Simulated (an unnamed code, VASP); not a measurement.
# ZnS in VASP and in the unnamed code

Contents of INCAR:

```
ALGO = Normal
EDIFF = 1E-6
ENCUT = 500
GGA = PS
GGA_COMPAT = F
ISIF = 2
ISMEAR = -1
LASPH = T
LCHARG = T
LELF = T
LREAL = F
LVHAR = T
LWAVE = F
NBANDS = 16
NELM = 120
PREC = Accurate
SIGMA = 0.01
```

File KPOINTS:

```
k-points
0
Gamma
  8 8 8
```

The input POSCAR:

```
ZnS
1.0
    0.0000000000      2.7587430000      2.7046500000
    2.7587430000      0.0000000000      2.7046500000
    2.7587430000      2.7587430000      0.0000000000
Zn S
1 1
Direct
    0.0000000000      0.0000000000      0.0000000000
    0.7500000000      0.7500000000      0.7500000000
```

Input for the unnamed code:

```yaml
crystal:
  lattice:
    - [0.0, 2.758743, 2.70465]
    - [2.758743, 0.0, 2.70465]
    - [2.758743, 2.758743, 0.0]
  atoms:
    - { symbol: Zn, position: [0.0, 0.0, 0.0] }
    - { symbol: S, position: [0.75, 0.75, 0.75] }
kpoints:
  mp_grid: { grid: [8, 8, 8] }
  band_path:
    path:
      - [0.0, 0.0, 0.0]
      - [0.0, 0.5, 0.5]
      - [0.25, 0.75, 0.5]
      - [0.0, 0.5, 0.0]
      - [0.0, 0.0, 0.0]
      - [0.5, 0.5, 0.0]
      - [0.38005, 0.61995, 0.0]
      - [-0.38005, 0.38005, 0.0]
      - [0.0, 0.0, 0.0]
    npoints: 5
scf:
  occupations: { method: fermi_dirac, width: 0.01 }
hamiltonian:
  xc: pbesol
  pseudopotentials: { kind: all_electron, lapw: { basis_error: 0.00025 } }
output:
  forces: true
  stress: true
  eigenvalues: true
```

Change from the starting cell: equal xx and yy strain of +2 %.

Alike in both runs: task single point; functional PBEsol; k mesh 8 × 8 × 8; occupations fermi-dirac, width 0.01 eV; no spin polarisation.

|  | VASP | unnamed code |
| --- | --- | --- |
| version | VASP 6.6.1 | unnamed code |
| potentials or method | VASP PAW PBE potentials, release 64 (Zn, S), cutoff 500 eV | all-electron LAPW, scalar-relativistic |

```tsv
	VASP	unnamed code	unnamed code less VASP
gap on the k mesh at the Fermi level (eV)	1.75	1.75	0.000
pressure (GPa)	-4.5	-4.7	-0.14
traceless stress, the component that is largest in VASP (GPa)	0.56	0.56	+0.002
```

VASP's potentials were made for PBE, not for PBEsol. The unnamed code ran all-electron here, and VASP with PAW potentials.

How long it took:

|  | VASP | unnamed code |
| --- | --- | --- |
| wall time | not given | 24 s |
| run on | 1 core | 1 thread |
| processor | Intel Xeon 8259CL | Arm Neoverse V2 |
| launch command | `mpirun -np 1 vasp_std > vasp.out` | `dft run input.yaml --threads 1 --pin off --max-ram 3072MiB --backend cpu --events-out ev --progress --plain --runs-dir out` |

Each run was timed once on a host shared with other jobs, which can slow it. A run may also have computed things that aren't shown. The unnamed code was a development build.
